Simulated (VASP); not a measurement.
# Ru (Fm-3m) in VASP: notebook, part 2 of 2

VASP 6.6.1. Earlier steps stand in the parts before.

**5. Single point, PBE, collinear spin, ferromagnetic start (14.39 Å³/atom)**

This run uses another cell than the first one, of 14.39 Å³/atom.

INCAR reads:

```
SYSTEM = Ru
ALGO = Normal
EDIFF = 1E-6
ENCUT = 520
GGA = PE
ISIF = 2
ISMEAR = -1
ISPIN = 2
LASPH = .True.
LCHARG = .False.
LMAXMIX = 4
LORBIT = 11
LREAL = .False.
LWAVE = .False.
MAGMOM = 1
NBANDS = 17
NELM = 150
PREC = Accurate
SIGMA = 0.05
```

KPOINTS reads:

```
k-points
0
Gamma
  23 23 23
  0 0 0
```

POSCAR reads:

```
Ru
1.0
    0.0000000000      1.9307332038      1.9307332038
    1.9307332038      0.0000000000      1.9307332038
    1.9307332038      1.9307332038      0.0000000000
Ru
1
Direct
    0.0000000000      0.0000000000      0.0000000000
```

Potentials or basis: VASP PAW PBE potentials, release 64 (Ru_pv).

On the command line:

```bash
cat potpaw_PBE.64/Ru_pv/POTCAR > POTCAR
mpirun -np 1 vasp_std > vasp.out
```

OUTCAR:

```text
SYSTEM = Ru
   EDIFF = 1E-6
   ENCUT = 520
   GGA = PE
   ISIF = 2
   ISMEAR = -1
   ISPIN = 2
   LASPH = .True.
   LORBIT = 11
   LREAL = .False.
   NELM = 150
   PREC = Accurate

 ion  position               nearest neighbor table
   1  0.000  0.000  0.000-

  LATTYP: Found a face centered cubic cell.
 ALAT       =     3.8614664076

  Lattice vectors:

 A1 = (   0.0000000000,   1.9307332038,   1.9307332038)
 A2 = (   1.9307332038,   0.0000000000,   1.9307332038)
 A3 = (   1.9307332038,   1.9307332038,   0.0000000000)

Analysis of symmetry for initial positions (statically):
=====================================================================
 Subroutine PRICEL returns:
 Original cell was already a primitive cell.

 Routine SETGRP: Setting up the symmetry group for a
 face centered cubic supercell.

 Subroutine GETGRP returns: Found 48 space group operations
 (whereof 48 operations were pure point group operations)
 out of a pool of 48 trial point group operations.

The static configuration has the point symmetry O_h .

Analysis of symmetry for dynamics (positions and initial velocities):
=====================================================================
 Subroutine PRICEL returns:
 Original cell was already a primitive cell.

 Routine SETGRP: Setting up the symmetry group for a
 face centered cubic supercell.

 Subroutine GETGRP returns: Found 48 space group operations
 (whereof 48 operations were pure point group operations)
 out of a pool of 48 trial point group operations.

The dynamic configuration has the point symmetry O_h .

Analysis of structural, dynamic, and magnetic symmetry:
=====================================================================
 Subroutine PRICEL returns:
 Original cell was already a primitive cell.

 Routine SETGRP: Setting up the symmetry group for a
 face centered cubic supercell.

 Subroutine GETGRP returns: Found 48 space group operations
 (whereof 48 operations were pure point group operations)
 out of a pool of 48 trial point group operations.

The overall configuration has the point symmetry O_h .

 Subroutine INISYM returns: Found 48 space group operations
 (whereof 48 operations are pure point group operations),
 and found     1 'primitive' translations

----------------------------------------------------------------------------------------

                                     Primitive cell

  volume of cell :      14.3945

  direct lattice vectors                    reciprocal lattice vectors
     0.000000000  1.930733204  1.930733204    -0.258968976  0.258968976  0.258968976
     1.930733204  0.000000000  1.930733204     0.258968976 -0.258968976  0.258968976
     1.930733204  1.930733204  0.000000000     0.258968976  0.258968976 -0.258968976

  length of vectors
     2.730469082  2.730469082  2.730469082     0.448547423  0.448547423  0.448547423

  position of ions in fractional coordinates (direct lattice)
     0.000000000  0.000000000  0.000000000

[... 32 lines left out ...]
  0.000000  0.000000  0.000000      1.000000
  0.043478  0.000000  0.000000      8.000000
  0.086957  0.000000  0.000000      8.000000
  0.130435  0.000000  0.000000      8.000000
  0.173913  0.000000  0.000000      8.000000
  0.217391  0.000000  0.000000      8.000000
[... 16 lines left out ...]
  0.478261  0.043478  0.000000     24.000000
 -0.478261  0.043478  0.000000     24.000000
 [... further k-points ...]
   k-points           NKPTS =    364   k-points in BZ     NKDIM =    364   number of bands    NBANDS=     17
   number of dos      NEDOS =    301   number of ions     NIONS =      1
   total plane-waves  NPLWV =   8000
   dimension x,y,z NGX =    20 NGY =   20 NGZ =   20
   dimension x,y,z NGXF=    40 NGYF=   40 NGZF=   40
   ions per type =               1
   NGX,Y,Z   is equivalent  to a cutoff of  12.18, 12.18, 12.18 a.u.
   NGXF,Y,Z  is equivalent  to a cutoff of  24.35, 24.35, 24.35 a.u.
 SYSTEM =  Ru
   PREC   = accura    normal or accurate (medium, high low for compatibility)
   ISTART =      0    job   : 0-new  1-cont  2-samecut
   ICHARG =      2    charge: 1-file 2-atom 10-const
   ISPIN  =      2    spin polarized calculation?
   LNONCOLLINEAR =      F non collinear calculations
   LSORBIT =      F    spin-orbit coupling
   LASPH  =      T    aspherical Exc in radial PAW
   ENCUT  =  520.0 eV  38.22 Ry    6.18 a.u.   5.08  5.08  5.08*2*pi/ulx,y,z
   NELM   =    150;   NELMIN=  2; NELMDL= -5     # of ELM steps
   EDIFF  = 0.1E-05   stopping-criterion for ELM
   LREAL  =      F    real-space projection
   EDIFFG = 0.1E-04   stopping-criterion for IOM
   NSW    =      0    number of steps for IOM
   IBRION =     -1    ionic relax: 0-MD 1-quasi-New 2-CG
   NFREE  =      0    steps in history (QN), initial steepest desc. (CG)
   ISIF   =      2    stress and relaxation
   ISYM   =      2    0-nonsym 1-usesym 2-fastsym
   POTIM  = 0.5000    time-step for ionic-motion
   TEBEG  =    0.0;   TEEND  =   0.0 temperature during run
   PSTRESS=    0.0 pullay stress
   NELECT =      14.0000    total number of electrons
   NUPDOWN=      -1.0000    fix difference up-down
   EMIN   =  10.00;   EMAX   =-10.00  energy-range for DOS
   EFERMI =   0.00;   METHOD = LEGACY
   ISMEAR =    -1;   SIGMA  =   0.05  broadening in eV -4-tet -1-fermi 0-gaus
   EFERMI_NEDOS =   21; number of points for ismear=-14 and -15
   IALGO  =     38    algorithm
   IMIX   =      4    mixing-type and parameters
     AMIX     =   0.40;   BMIX     =  1.00
     AMIX_MAG =   1.60;   BMIX_MAG =  1.00
  volume/ion in A,a.u.               =      14.39        97.14
  Fermi-wavevector in a.u.,A,eV,Ry     =   1.622004  3.065143 35.795525  2.630897
  Thomas-Fermi vector in A             =   2.715688
   LORBIT       =     11    0 simple, 1 ext, 2 COOP (PROOUT), +10 PAW based schemes
   GGA     = PE    functional components
   LHFCALC =     F    Hartree Fock is set to
   AEXX    =    0.0000 exact exchange contribution
   IVDW    =     0    specifies the selected vdW correction
   LEPSILON=     F    determine dielectric tensor
   LRPA    =     F    only Hartree local field effects (RPA)
 spin polarized calculation
  energy-cutoff  :      520.00
  volume of cell :       14.39
 maximum number of plane-waves:       397
   NGX = 11   NGY = 11   NGZ = 11

 number of electron      13.9999993 magnetization       0.0604103

 number of electron      13.9999993 magnetization      -0.0013103

 Free energy of the ion-electron system (eV)
  ---------------------------------------------------
  ext. energy  EPLUGINS =         0.00000000
  ---------------------------------------------------
  free energy    TOTEN  =        -9.10532687 eV

  energy without entropy =       -9.09530591  energy(sigma->0) =       -9.10031639

 E-fermi :  11.7346     XC(G=0): -13.7584

 val. band max:       11.7314549647   @ k =  -0.1739   0.0435   0.0000
 cond. band min:      11.7386566069   @ k =   0.4348   0.2609   0.1304
 fundamental gap:      0.0072016422
 Fermi energy:        11.7346128366

 spin component 1

 k-point     1 :       0.0000    0.0000    0.0000
  band No.  band energies     occupation
      1     -30.6971      1.00000
      2     -30.6971      1.00000
      3     -30.6971      1.00000
      4       4.1597      1.00000
      5       9.3579      1.00000
      6       9.3579      1.00000
[... 459 lines left out ...]
      6       9.3004      1.00000
[... 9 lines left out ...]
     16      40.3908      0.00000
     17      43.4448      0.00000

 [... further k-points ...]

 spin component 2

 k-point     1 :       0.0000    0.0000    0.0000
  band No.  band energies     occupation
      1     -30.6985      1.00000
      2     -30.6985      1.00000
      3     -30.6985      1.00000
      4       4.1595      1.00000
      5       9.3573      1.00000
      6       9.3573      1.00000
[... 459 lines left out ...]
      6       9.2995      1.00000
[... 9 lines left out ...]
     16      40.3903      0.00000
     17      43.4447      0.00000

 [... further k-points ...]
[... 5 lines left out ...]
  --------------------------------------------------------------------------------------
  -------------------------------------------------------------------------------------
  Total       -1.0345145     -1.0345145     -1.0345145      0.0000000     -0.0000000      0.0000000
  in kB     -115.1463995   -115.1463995   -115.1463995      0.0000000     -0.0000000      0.0000000
  external PRESSURE =    -115.1463995 kB  Pullay stress =       0.0000000 kB

 VOLUME and BASIS-vectors are now :
 -----------------------------------------------------------------------------
  energy-cutoff  :      520.00
  volume of cell :       14.39
      direct lattice vectors                 reciprocal lattice vectors
     0.000000000  1.930733204  1.930733204    -0.258968976  0.258968976  0.258968976
     1.930733204  0.000000000  1.930733204     0.258968976 -0.258968976  0.258968976
     1.930733204  1.930733204  0.000000000     0.258968976  0.258968976 -0.258968976

 POSITION                                       TOTAL-FORCE (eV/Angst)
 -----------------------------------------------------------------------------------
      0.00000      0.00000      0.00000        -0.000000     -0.000000      0.000000
 -----------------------------------------------------------------------------------
    total drift:                                0.000000      0.000000      0.000000

  FREE ENERGIE OF THE ION-ELECTRON SYSTEM (eV)
  ---------------------------------------------------
  free  energy   TOTEN  =        -9.1053268688 eV

  energy  without entropy=       -9.0953059134  energy(sigma->0) =       -9.10031639

 total charge

# of ion       s       p       d       tot
------------------------------------------
    1        0.385   6.272   5.897  12.554

 magnetization (x)

# of ion       s       p       d       tot
------------------------------------------
    1       -0.000   0.000  -0.001  -0.001
```

stdout:

```text
POSCAR found type information on POSCAR Ru
 POSCAR found :  1 types and       1 ions
 scaLAPACK will be used
 LDA part: xc-table for (Slater+PW92), standard interpolation
 POSCAR, INCAR and KPOINTS ok, starting setup
 FFT: planning ... GRIDC
 FFT: planning ... GRID_SOFT
 FFT: planning ... GRID
 WAVECAR not read
 entering main loop
```

It took 49 s on 1 thread of Intel Xeon 6975P-C (Granite Rapids), shared host; peak memory 0.23 GiB.

Results:

- Free energy: -9.1053 eV
- Pressure: -11.5 GPa
- Band gap on the k mesh: zero (filled and empty bands overlap)
- Net moment: 0.00 μB per cell
- Valence electrons inside the program's atomic spheres: Ru 12.55

Caveat: the cell stands under tension.

**6. Single point, PBE, collinear spin, ferromagnetic start (14.95 Å³/atom)**

This run uses another cell than the first one, of 14.95 Å³/atom.

INCAR: that of step 5 with these lines changed.

```diff
@@ -2,3 +2,3 @@
 ALGO = Normal
-EDIFF = 1E-6
+EDIFF = 1E-7
 ENCUT = 520
```

KPOINTS is that of step 5.

POSCAR reads:

```
Ru
1.0
    0.0000000000      1.9551754593      1.9551754593
    1.9551754593      0.0000000000      1.9551754593
    1.9551754593      1.9551754593      0.0000000000
Ru
1
Direct
    0.0000000000      0.0000000000      0.0000000000
```

Potentials or basis: VASP PAW PBE potentials, release 64 (Ru_pv).

On the command line:

```bash
cat potpaw_PBE.64/Ru_pv/POTCAR > POTCAR
mpirun -np 1 vasp_std > vasp.out
```

Wall time 66 s (1 thread of Intel Xeon 6975P-C (Granite Rapids), shared host); peak memory 0.25 GiB.

It converged, with:

```
Free energy                                           : -9.0518 eV
Pressure                                              : -19.7 GPa
Band gap on the k mesh                                : zero (filled and empty bands overlap)
Net moment                                            : 0.00 μB per cell
Valence electrons inside the program's atomic spheres : Ru 12.49
```

Levels at points of the mesh, in eV from the Fermi level:
Spin up:
```
           k point  band 4  band 5  band 6  band 7  band 8  band 9  band 10  band 11
(0.00, 0.00, 0.00)   -7.35   -2.25   -2.25   -2.25   -0.14   -0.14    10.65    15.08
```
Spin down:
```csv
k point,band 5,band 6,band 7,band 8,band 9,band 10
"(0.00, 0.00, 0.00)",-2.25,-2.25,-2.25,-0.14,-0.14,10.65
```

Caveat: the cell stands under tension.

**7. Summary**

```csv
cell,gap on the mesh (eV),pressure (GPa),moment (μB)
"a = 2.583 Å, angles 60.0°, 1 atom",none,53.1,0.00
"a = 2.621 Å, angles 60.0°, 1 atom",none,30.6,0.00
"a = 2.659 Å, angles 60.0°, 1 atom",none,13.4,0.00
"a = 2.730 Å, angles 60.0°, 1 atom",none,-11.5,0.00
"a = 2.765 Å, angles 60.0°, 1 atom",none,-19.7,0.00
```

Alike in all rows: task single point; level PBE; potentials or basis VASP PAW PBE potentials, release 64 (Ru_pv); spin collinear, ferromagnetic start; k mesh 23 × 23 × 23; cutoff (eV) 520; smearing fermi-dirac 0.05 eV.

Caveats: the cell stands under pressure (at least some runs); the cell stands under tension (at least some runs).

Absolute energies hang on the potentials; compare differences alone.
